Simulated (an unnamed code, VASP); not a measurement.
Given: the input of a run of the unnamed code on Ni.

File input.yaml:

```yaml
crystal:
  lattice:
    - [2.25911, 0.0, 0.0]
    - [0.0, 2.25911, 0.0]
    - [0.0, 0.0, 23.8]
  atoms:
    - { symbol: Ni, position: [0.5, 0.5, 0.29412], spin: 1.0 }
kpoints:
  mp_grid: { grid: [12, 12, 1] }
scf:
  occupations: { method: fermi_dirac, width: 0.05 }
hamiltonian:
  xc: pbe
  pseudopotentials: { kind: all_electron, lapw: { basis_error: 0.002 } }
magnetization:
  spin_polarized: true
output:
  forces: true
  stress: true
relax:
  f_tol: 0.01
  max_steps: 60
```

Potentials or basis: all-electron LAPW, scalar-relativistic.

Command:

```console
$ dft run input.yaml --threads 2 --pin off --max-ram 8192MiB --backend cpu --events-out ev --progress --plain --runs-dir out
```

Task: Set up the same calculation for VASP 6.6.1. Potentials there: VASP PAW PBE potentials, release 64 (Ni).

Result: As run (the cutoff follows the program's own potentials):

INCAR

```
SYSTEM = Ni
ALGO     = Normal         ! electronic algorithm
EDIFF    = 1E-6           ! SCF threshold, eV
EDIFFG   = -0.01          ! ionic threshold
ENCUT    = 520            ! plane-wave cutoff, eV
GGA      = PE             ! functional
IBRION   = 2              ! ionic algorithm
ISIF     = 2              ! what is computed and relaxed
ISMEAR   = -1             ! smearing method
ISPIN    = 2              ! spin polarisation
LASPH    = .TRUE.         ! aspherical terms in the spheres
LCHARG   = .FALSE.        ! write CHGCAR
LMAXMIX  = 4              ! l up to which the mixer works
LORBIT   = 11             ! projections on sites
LREAL    = .FALSE.        ! projectors in reciprocal space
LWAVE    = .FALSE.        ! write WAVECAR
MAGMOM   = 1              ! initial moments
NELM     = 150            ! most SCF steps
NSW      = 80             ! ionic steps
PREC     = Accurate       ! precision mode
SIGMA    = 0.05           ! smearing width, eV
```

KPOINTS

```
k-points
0
G
  12 12 1
  0 0 0
```

The input POSCAR:

```
Ni
1.0
    2.2591100000      0.0000000000      0.0000000000
    0.0000000000      2.2591100000      0.0000000000
    0.0000000000      0.0000000000     23.8000000000
Ni
1
Direct
    0.5000000000      0.5000000000      0.2941200000
```

Potentials or basis: VASP PAW PBE potentials, release 64 (Ni).

The run is started by

```console
$ cat potpaw_PBE.64/Ni/POTCAR > POTCAR
$ mpirun -np 1 vasp_std > vasp.out
```

Both were run:

|  | VASP | unnamed code | unnamed code less VASP |
| --- | --- | --- | --- |
| net moment per atom (μB) | 0.86 | 0.88 | +0.017 |
| size of the moment on the site where the two differ most (μB) | 0.88 | 0.92 | +0.034 |

Site moments also hang on the region over which each program counts them. The unnamed code ran all-electron here, and VASP with PAW potentials.

Noted on VASP's run: the relaxation stopped at its first step, so nothing moved. Noted on the unnamed code's run: the relaxation stopped at its first step, so nothing moved.

How long it took:

- unnamed code: 8.7 s of wall time on 2 threads of an Intel Xeon 6975P-C (Granite Rapids), started by `dft run input.yaml --threads 2 --pin off --max-ram 8192MiB --backend cpu --events-out ev --progress --plain --runs-dir out`.

Each time is that of a single run on a shared host, so it is rough. The unnamed code's time covers its whole relaxation. The unnamed code was a development build. These times show the scale of the cost.
